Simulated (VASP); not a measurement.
Wanted: the native input for a VASP 6.6.1 run.

```yaml
Task: single point
Functional: PBE
Potentials_or_basis: VASP PAW PBE potentials, release 64 (Si, Hf_pv)
Cutoff: 520 eV
k_mesh: 10 × 10 × 6
Occupations: fermi-dirac, width 0.1 eV
Spin: no spin polarisation
Dipole_correction: no
Further_INCAR_settings: ALGO = Normal; EDIFF = 1e-07; NBANDS = 22
```

The structure of HfSi (anti NiAs type) lies in POSCAR:

```
HfSi
1.0
    3.9310835777      0.0000000000      0.0000000000
   -1.9655417888      3.4044182427      0.0000000000
    0.0000000000      0.0000000000      5.2278379793
Si Hf
2 2
Direct
    0.0000000000      0.0000000000      0.0000000000
    0.0000000000      0.0000000000      0.5000000000
    0.3333333333      0.6666666667      0.2500000000
    0.6666666667      0.3333333333      0.7500000000
```

The input as run:

INCAR

```
SYSTEM = HfSi
ALGO = Normal ; EDIFF = 1E-7
ENCUT = 520 ; GGA = PE
ISIF = 2 ; ISMEAR = -1
LASPH = .TRUE. ; LCHARG = .FALSE.
LREAL = .FALSE. ; LWAVE = .FALSE.
NBANDS = 22 ; NELM = 80
PREC = Accurate ; SIGMA = 0.1
```

KPOINTS

```
k-points
0
G
  10 10 6
  0 0 0
```

Potentials or basis: VASP PAW PBE potentials, release 64 (Si, Hf_pv).

Run with:

```bash
$ cat potpaw_PBE.64/Si/POTCAR potpaw_PBE.64/Hf_pv/POTCAR > POTCAR
$ mpirun -np 1 vasp_std > vasp.out
```

It gave:

```
Pressure               : 11.0 GPa
Band gap on the k mesh : zero (bands 14 and 15 overlap by 0.44 eV)
```

Caveat: the cell stands under pressure; spin-orbit coupling is left out, which moves the levels of the heavy elements.

Run time: 88 s on 1 thread of Intel Xeon 8259CL, on a shared host, peak memory 0.23 GiB.
